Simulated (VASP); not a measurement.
A run of VASP 6.6.1 is set up as follows.

Contents of INCAR:

```
  ALGO = Normal
  EDIFF = 1E-6
  ENCUT = 500
  GGA = PS
  GGA_COMPAT = F
  ISIF = 2
  ISMEAR = 1
  LASPH = T
  LCHARG = F
  LREAL = F
  LWAVE = F
  NBANDS = 26
  NELM = 120
  PREC = Accurate
  SIGMA = 0.5
```

The input KPOINTS:

```
k-points
0
Gamma
  6 6 2
```

File POSCAR:

```
Al2GaSb3
1.0
    4.3609462395      0.0000000000      0.0000000000
   -2.1804731198      3.7766902280      0.0000000000
    0.0000000000      0.0000000000     10.6609027827
Al Ga Sb
2 1 3
Direct
    0.0000000000      0.0000000000      0.0003723195
    0.6666666667      0.3333333333      0.6656698831
    0.3333333333      0.6666666667      0.3335436608
    0.6666666667      0.3333333333      0.9167231736
    0.3333333333      0.6666666667      0.5827111196
    0.0000000000      0.0000000000      0.2509798434
```

Potentials or basis: VASP PAW PBE potentials, release 64 (Al, Ga_d, Sb).

The run is started by

```sh
$ cat potpaw_PBE.64/Al/POTCAR potpaw_PBE.64/Ga_d/POTCAR potpaw_PBE.64/Sb/POTCAR > POTCAR
$ mpirun -np 1 vasp_std > vasp.out
```

Estimate the largest force.

0.034 eV/Å.

Estimate the band gap on the k mesh.

0.46 eV.

Estimate the pressure.

-0.3 GPa.

Forces on the atoms (eV/Å):
```
Al   0.000  0.000 -0.002
Al   0.000  0.000  0.008
Ga   0.000  0.000 -0.006
Sb   0.000  0.000  0.001
Sb   0.000  0.000 -0.034
Sb   0.000  0.000  0.033
```

Caveat: semilocal functionals underestimate gaps, and a narrow one can read as zero; the PAW data sets were made with another functional, which shifts forces and pressure a little; spin-orbit coupling is left out, which moves the levels of the heavy elements. A k mesh can miss the band edges.

The PBEsol single point behind this (6 atoms in its input) took 80 s of wall time on one MPI rank of AMD EPYC (Zen 3). The host was shared with other jobs, which can slow a run.
